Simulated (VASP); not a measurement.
# BAs2 (Pnnm) in VASP: single point with PBE

Aim: the single point of BAs2 with PBE.

Everything below comes from runs of VASP 6.6.1. Logs are shortened: lines on timing, memory, paths and dates and some standing lists are left out, and cuts for length are marked.

### Step 1. The cell of the first run

It takes space group Pnnm (No. 58, orthorhombic). The conventional cell has a = 5.023 Å, b = 5.803 Å, c = 2.869 Å, α = 90.00°, β = 90.00°, γ = 90.00°. B (site symmetry 2/m) has 6 As at 2.31 to 2.34 Å and 2 B at 2.87 Å within 3.1 Å. As (site symmetry m) has 3 As at 2.20 to 2.87 Å and 3 B at 2.31 to 2.34 Å within 2.9 Å.

### Step 2. Single point, PBE

File INCAR:

```
ALGO = Normal
EDIFF = 1E-6
ENCUT = 500
GGA = PE
GGA_COMPAT = F
ISIF = 2
ISMEAR = -1
LASPH = T
LCHARG = F
LREAL = F
LWAVE = F
NBANDS = 22
NELM = 120
PREC = Accurate
SIGMA = 0.0387
```

File KPOINTS:

```
k-points
0
Gamma
  7 6 12
```

File POSCAR:

```
BAs2
1.0
    5.0230220000      0.0000000000      0.0000000000
    0.0000000000      5.8029080000      0.0000000000
    0.0000000000      0.0000000000      2.8690990000
B As
2 4
Direct
    0.0000000000      0.0000000000      0.0000000000
    0.5000000000      0.5000000000      0.5000000000
    0.1614000000      0.3725000000      0.0000000000
    0.8386000000      0.6275000000      0.0000000000
    0.6614000000      0.1275000000      0.5000000000
    0.3386000000      0.8725000000      0.5000000000
```

Potentials or basis: VASP PAW PBE potentials, release 64 (B, As).

On the command line:

```bash
> cat potpaw_PBE.64/B/POTCAR potpaw_PBE.64/As/POTCAR > POTCAR
> mpirun -np 1 vasp_std > vasp.out
```

OUTCAR:

```text
EDIFF = 1E-6
   ENCUT = 500
   GGA = PE
   ISIF = 2
   ISMEAR = -1
   LASPH = T
   LREAL = F
   NELM = 120
   PREC = Accurate

 ion  position               nearest neighbor table
   1  0.000  0.000  0.000-   3 2.31   4 2.31   5 2.34   6 2.34   5 2.34   6 2.34
   2  0.500  0.500  0.500-   5 2.31   6 2.31   3 2.34   4 2.34   3 2.34   4 2.34
   3  0.161  0.373  0.000-   4 2.20   1 2.31   2 2.34   2 2.34
   4  0.839  0.627  0.000-   3 2.20   1 2.31   2 2.34   2 2.34
   5  0.661  0.127  0.500-   6 2.20   2 2.31   1 2.34   1 2.34
   6  0.339  0.873  0.500-   5 2.20   2 2.31   1 2.34   1 2.34

  LATTYP: Found a simple orthorhombic cell.
 ALAT       =     2.8690990000
 B/A-ratio  =     1.7507315014
 C/A-ratio  =     2.0225541189

  Lattice vectors:

 A1 = (   0.0000000000,   0.0000000000,   2.8690990000)
 A2 = (   5.0230220000,   0.0000000000,   0.0000000000)
 A3 = (   0.0000000000,   5.8029080000,   0.0000000000)

Analysis of symmetry for initial positions (statically):
=====================================================================
 Subroutine PRICEL returns:
 Original cell was already a primitive cell.

 Routine SETGRP: Setting up the symmetry group for a
 simple orthorhombic supercell.

 Subroutine GETGRP returns: Found  8 space group operations
 (whereof  4 operations were pure point group operations)
 out of a pool of  8 trial point group operations.

The static configuration has the point symmetry C_2h.
 The point group associated with its full space group is D_2h.

Analysis of symmetry for dynamics (positions and initial velocities):
=====================================================================
 Subroutine PRICEL returns:
 Original cell was already a primitive cell.

 Routine SETGRP: Setting up the symmetry group for a
 simple orthorhombic supercell.

 Subroutine GETGRP returns: Found  8 space group operations
 (whereof  4 operations were pure point group operations)
 out of a pool of  8 trial point group operations.

The dynamic configuration has the point symmetry C_2h.
 The point group associated with its full space group is D_2h.

 Subroutine INISYM returns: Found  8 space group operations
 (whereof  4 operations are pure point group operations),
 and found     1 'primitive' translations

----------------------------------------------------------------------------------------

                                     Primitive cell

  volume of cell :      83.6289

  direct lattice vectors                    reciprocal lattice vectors
     5.023022000  0.000000000  0.000000000     0.199083341  0.000000000  0.000000000
     0.000000000  5.802908000  0.000000000     0.000000000  0.172327392  0.000000000
     0.000000000  0.000000000  2.869099000     0.000000000  0.000000000  0.348541476

  length of vectors
     5.023022000  5.802908000  2.869099000     0.199083341  0.172327392  0.348541476

  position of ions in fractional coordinates (direct lattice)
     0.000000000  0.000000000  0.000000000
     0.500000000  0.500000000  0.500000000
     0.161400000  0.372500000  0.000000000
     0.838600000  0.627500000  0.000000000
     0.661400000  0.127500000  0.500000000
     0.338600000  0.872500000  0.500000000

  ion indices of the primitive-cell ions
   primitive index   ion index
                 1           1
                 2           2
                 3           3
                 4           4
                 5           5
                 6           6

----------------------------------------------------------------------------------------

 KPOINTS: k-points

Automatic generation of k-mesh.
 Grid dimensions read from file:
 generate k-points for:    7    6   12

 Generating k-lattice:

  Cartesian coordinates                     Fractional coordinates (reciprocal lattice)
     0.028440477  0.000000000  0.000000000     0.142857143  0.000000000  0.000000000
     0.000000000  0.028721232  0.000000000     0.000000000  0.166666667  0.000000000
     0.000000000  0.000000000  0.029045123     0.000000000  0.000000000  0.083333333

  Length of vectors
     0.028440477  0.028721232  0.029045123

  Shift w.r.t. Gamma in fractional coordinates (k-lattice)
     0.000000000  0.000000000  0.000000000

 Subroutine IBZKPT returns following result:
 ===========================================

 Found    112 irreducible k-points:

 Following reciprocal coordinates:
            Coordinates               Weight
  0.000000  0.000000  0.000000      1.000000
  0.142857  0.000000  0.000000      2.000000
  0.285714  0.000000  0.000000      2.000000
  0.428571  0.000000  0.000000      2.000000
  0.000000  0.166667  0.000000      2.000000
  0.142857  0.166667  0.000000      4.000000
[... 16 lines left out ...]
  0.285714  0.166667  0.083333      8.000000
  0.428571  0.166667  0.083333      8.000000
 [... further k-points ...]
   k-points           NKPTS =    112   k-points in BZ     NKDIM =    112   number of bands    NBANDS=     22
   number of dos      NEDOS =    301   number of ions     NIONS =      6
   total plane-waves  NPLWV =  40320
   dimension x,y,z NGX =    40 NGY =   42 NGZ =   24
   dimension x,y,z NGXF=    80 NGYF=   84 NGZF=   48
   ions per type =               2   4
   NGX,Y,Z   is equivalent  to a cutoff of  13.24, 12.03, 13.91 a.u.
   NGXF,Y,Z  is equivalent  to a cutoff of  26.48, 24.06, 27.81 a.u.
 SYSTEM =  unknown system
   PREC   = accura    normal or accurate (medium, high low for compatibility)
   ISTART =      0    job   : 0-new  1-cont  2-samecut
   ICHARG =      2    charge: 1-file 2-atom 10-const
   ISPIN  =      1    spin polarized calculation?
   LNONCOLLINEAR =      F non collinear calculations
   LSORBIT =      F    spin-orbit coupling
   LASPH  =      T    aspherical Exc in radial PAW
   ENCUT  =  500.0 eV  36.75 Ry    6.06 a.u.   9.16 10.58  5.23*2*pi/ulx,y,z
   NELM   =    120;   NELMIN=  2; NELMDL= -5     # of ELM steps
   EDIFF  = 0.1E-05   stopping-criterion for ELM
   LREAL  =      F    real-space projection
   EDIFFG = 0.1E-04   stopping-criterion for IOM
   NSW    =      0    number of steps for IOM
   IBRION =     -1    ionic relax: 0-MD 1-quasi-New 2-CG
   NFREE  =      0    steps in history (QN), initial steepest desc. (CG)
   ISIF   =      2    stress and relaxation
   ISYM   =      2    0-nonsym 1-usesym 2-fastsym
   POTIM  = 0.5000    time-step for ionic-motion
   TEBEG  =    0.0;   TEEND  =   0.0 temperature during run
   PSTRESS=    0.0 pullay stress
   NELECT =      26.0000    total number of electrons
   NUPDOWN=      -1.0000    fix difference up-down
   EMIN   =  10.00;   EMAX   =-10.00  energy-range for DOS
   EFERMI =   0.00;   METHOD = LEGACY
   ISMEAR =    -1;   SIGMA  =   0.04  broadening in eV -4-tet -1-fermi 0-gaus
   EFERMI_NEDOS =   21; number of points for ismear=-14 and -15
   IALGO  =     38    algorithm
   IMIX   =      4    mixing-type and parameters
     AMIX     =   0.40;   BMIX     =  1.00
     AMIX_MAG =   1.60;   BMIX_MAG =  1.00
  volume/ion in A,a.u.               =      13.94        94.06
  Fermi-wavevector in a.u.,A,eV,Ry     =   1.109040  2.095782 16.734752  1.229970
  Thomas-Fermi vector in A             =   2.245575
   LORBIT       =      0    0 simple, 1 ext, 2 COOP (PROOUT), +10 PAW based schemes
   GGA     = PE    functional components
   LHFCALC =     F    Hartree Fock is set to
   AEXX    =    0.0000 exact exchange contribution
   IVDW    =     0    specifies the selected vdW correction
   LEPSILON=     F    determine dielectric tensor
   LRPA    =     F    only Hartree local field effects (RPA)
 non-spin polarized calculation
  energy-cutoff  :      500.00
  volume of cell :       83.63
 maximum number of plane-waves:      2146
 NGX is ok and might be reduce to    40

 number of electron      26.0000002 magnetization

 Free energy of the ion-electron system (eV)
  ---------------------------------------------------
  ext. energy  EPLUGINS =         0.00000000
  ---------------------------------------------------
  free energy    TOTEN  =       -26.40184414 eV

  energy without entropy =      -26.38896910  energy(sigma->0) =      -26.39540662

 E-fermi :   7.8207     XC(G=0): -11.2681

 val. band max:        7.8189153808   @ k =   0.2857   0.1667   0.2500
 cond. band min:       7.8240422452   @ k =   0.1429   0.3333   0.0000
 fundamental gap:      0.0051268644
 Fermi energy:         7.8206524212

 k-point     1 :       0.0000    0.0000    0.0000
  band No.  band energies     occupation
      1      -8.8439      2.00000
      2      -5.9973      2.00000
      3      -4.2639      2.00000
      4      -3.5348      2.00000
      5      -1.9485      2.00000
      6       0.8466      2.00000
[... 14 lines left out ...]
     21      13.2551      0.00000
     22      14.0248      0.00000

 k-point     2 :       0.1429    0.0000    0.0000
  band No.  band energies     occupation
      1      -8.7387      2.00000
      2      -6.1096      2.00000
      3      -4.2177      2.00000
      4      -4.0474      2.00000
      5      -1.1311      2.00000
      6      -0.1438      2.00000
[... 14 lines left out ...]
     21      13.8490      0.00000
     22      14.0012      0.00000

 k-point     3 :       0.2857    0.0000    0.0000
  band No.  band energies     occupation
      1      -8.4265      2.00000
      2      -6.5638      2.00000
      3      -4.4096      2.00000
      4      -4.1300      2.00000
      5      -1.0110      2.00000
      6      -0.5377      2.00000
[... 14 lines left out ...]
     21      13.4632      0.00000
     22      14.4040      0.00000
[... 476 lines left out ...]
 k-point    23 :       0.2857    0.1667    0.0833
  band No.  band energies     occupation
      1      -8.2127      2.00000
      2      -6.5546      2.00000
      3      -4.7740      2.00000
      4      -3.7860      2.00000
      5      -0.9343      2.00000
      6       0.2525      2.00000
[... 14 lines left out ...]
     21      13.7203      0.00000
     22      14.0830      0.00000

 k-point    24 :       0.4286    0.1667    0.0833
  band No.  band energies     occupation
      1      -7.7209      2.00000
      2      -7.1030      2.00000
      3      -4.6919      2.00000
      4      -4.2576      2.00000
      5      -0.8039      2.00000
      6      -0.2592      2.00000
[... 14 lines left out ...]
     21      14.2555      0.00000
     22      14.3935      0.00000

 [... further k-points ...]

------------------------ aborting loop because EDIFF is reached ----------------------------------------

  FORCE on cell =-STRESS in cart. coord.  units (eV):
  Direction    XX          YY          ZZ          XY          YZ          ZX
  --------------------------------------------------------------------------------------
  -------------------------------------------------------------------------------------
  Total        5.7780016      6.0590812     10.2754776      0.0000000      0.0000000      0.0000000
  in kB      110.6960028    116.0809774    196.8594646      0.0000000      0.0000000      0.0000000
  external PRESSURE =     141.2121483 kB  Pullay stress =       0.0000000 kB

 VOLUME and BASIS-vectors are now :
 -----------------------------------------------------------------------------
  energy-cutoff  :      500.00
  volume of cell :       83.63
      direct lattice vectors                 reciprocal lattice vectors
     5.023022000  0.000000000  0.000000000     0.199083341  0.000000000  0.000000000
     0.000000000  5.802908000  0.000000000     0.000000000  0.172327392  0.000000000
     0.000000000  0.000000000  2.869099000     0.000000000  0.000000000  0.348541476

 POSITION                                       TOTAL-FORCE (eV/Angst)
 -----------------------------------------------------------------------------------
      0.00000      0.00000      0.00000         0.000000      0.000000     -0.000000
      2.51151      2.90145      1.43455         0.000000      0.000000     -0.000000
      0.81072      2.16158      0.00000         2.988869     -2.174380      0.000000
      4.21231      3.64132      0.00000        -2.988869      2.174380      0.000000
      3.32223      0.73987      1.43455         2.988869      2.174380      0.000000
      1.70080      5.06304      1.43455        -2.988869     -2.174380     -0.000000
 -----------------------------------------------------------------------------------
    total drift:                               -0.000000      0.000000     -0.000000

  FREE ENERGIE OF THE ION-ELECTRON SYSTEM (eV)
  ---------------------------------------------------
  free  energy   TOTEN  =       -26.4018441362 eV

  energy  without entropy=      -26.3889691042  energy(sigma->0) =      -26.39540662
```

Run time: 2.4 min. Hardware: 1 thread of Intel Xeon 8481C, shared host; peak memory 0.29 GiB.

What came out:

```
Free energy            : -26.4018 eV
Pressure               : 14.1 GPa
Largest force          : 3.696 eV/Å
Band gap on the k mesh : zero (bands 13 and 14 overlap by 6.18 eV)
```

Forces on the atoms (eV/Å):
```
B    0.000  0.000  0.000
B    0.000  0.000  0.000
As   2.989 -2.174  0.000
As  -2.989  2.174  0.000
As   2.989  2.174  0.000
As  -2.989 -2.174  0.000
```

Stress tensor (GPa, compression positive):
```
11.07  0.00  0.00
 0.00 11.61  0.00
 0.00  0.00 19.69
```

Levels at points of the mesh, in eV from the Fermi level:
```csv
k point,band 11,band 12,band 13,band 14,band 15,band 16,band 17,band 18
"(0.00, 0.00, 0.00)",0.22,1.70,1.87,3.57,3.98,4.46,4.64,4.84
"(0.00, 0.50, 0.00)",0.20,0.20,0.37,0.37,4.91,4.91,5.47,5.47
"(0.00, 0.00, 0.50)",-2.93,-2.93,-2.75,-2.75,0.28,0.28,0.79,0.79
"(0.00, 0.50, 0.50)",-3.54,-3.54,-3.43,-3.43,-0.06,-0.06,3.49,3.49
```

Caveat: the stress differs along the axes, from 11 to 20 GPa; forces of over 1 eV/Å act on the atoms, so gaps and moduli don't describe the material at rest.
